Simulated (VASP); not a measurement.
TiAl3: single point with PBEsol

Crystal: TiAl3.

```
CELL_PARAMETERS angstrom
3.81555 0.00000 0.00000
0.00000 3.81555 0.00000
0.00000 0.00000 8.81061
ATOMIC_POSITIONS crystal
Ti 0.00000 0.00000 0.00000
Ti 0.50000 0.50000 0.50000
Al 0.50000 0.50000 0.00000
Al 0.00000 0.50000 0.25000
Al 0.50000 0.00000 0.25000
Al 0.00000 0.00000 0.50000
Al 0.50000 0.00000 0.75000
Al 0.00000 0.50000 0.75000
```

This cell differs from its parent crystal: strain along c alone, the other axes held: +3.0 %.

```yaml
Program: VASP 6.6.1
Task: single point
Functional: PBEsol
Potentials_or_basis: VASP PAW PBE potentials, release 64 (Ti_sv, Al)
Cutoff: 520 eV
k_mesh: 10 × 10 × 4
Occupations: gaussian, width 0.1 eV
Spin: no spin polarisation
```

The pressure is -2.8 GPa and the band gap on the k mesh is zero (bands 21 and 22 overlap by 2.21 eV).

Stress tensor (GPa, compression positive):
```
-1.10  0.00  0.00
 0.00 -1.10  0.00
 0.00  0.00 -6.31
```

Levels at points of the mesh, in eV from the Fermi level:
| k point | band 17 | band 18 | band 19 | band 20 | band 21 | band 22 | band 23 | band 24 | band 25 | band 26 |
| --- | --- | --- | --- | --- | --- | --- | --- | --- | --- | --- |
| (0.00, 0.00, 0.00) | -1.11 | -0.76 | -0.76 | -0.26 | 0.71 | 0.71 | 0.85 | 0.95 | 1.85 | 1.85 |
| (0.50, 0.00, 0.00) | -1.17 | -1.17 | -0.91 | -0.91 | 0.34 | 0.34 | 1.81 | 1.81 | 2.40 | 2.40 |
| (0.50, 0.50, 0.00) | -2.62 | -2.62 | -2.27 | -2.27 | -1.03 | -1.03 | 1.77 | 1.77 | 1.95 | 1.95 |
| (0.00, 0.00, 0.50) | -0.96 | -0.96 | -0.43 | -0.43 | 0.90 | 0.90 | 1.23 | 1.23 | 1.23 | 1.23 |
| (0.50, 0.00, 0.50) | -0.96 | -0.96 | -0.35 | -0.35 | 0.55 | 0.55 | 1.81 | 1.81 | 2.20 | 2.20 |
| (0.50, 0.50, 0.50) | -1.82 | -1.82 | -1.82 | -1.82 | -1.32 | -1.32 | 0.75 | 0.75 | 1.77 | 1.77 |

Run time: 12 min on 1 thread of Intel(R) Xeon(R) Platinum 8259CL CPU @ 2.50GHz (Skylake/Cascade Lake), with other jobs on the host, peak memory 0.36 GiB.

Caveat: the cell differs from its parent crystal (strain along c alone, the other axes held: +3.0 %); the stress differs along the axes, from -6 to -1 GPa; the PAW data sets were made with another functional, which shifts forces and pressure a little.
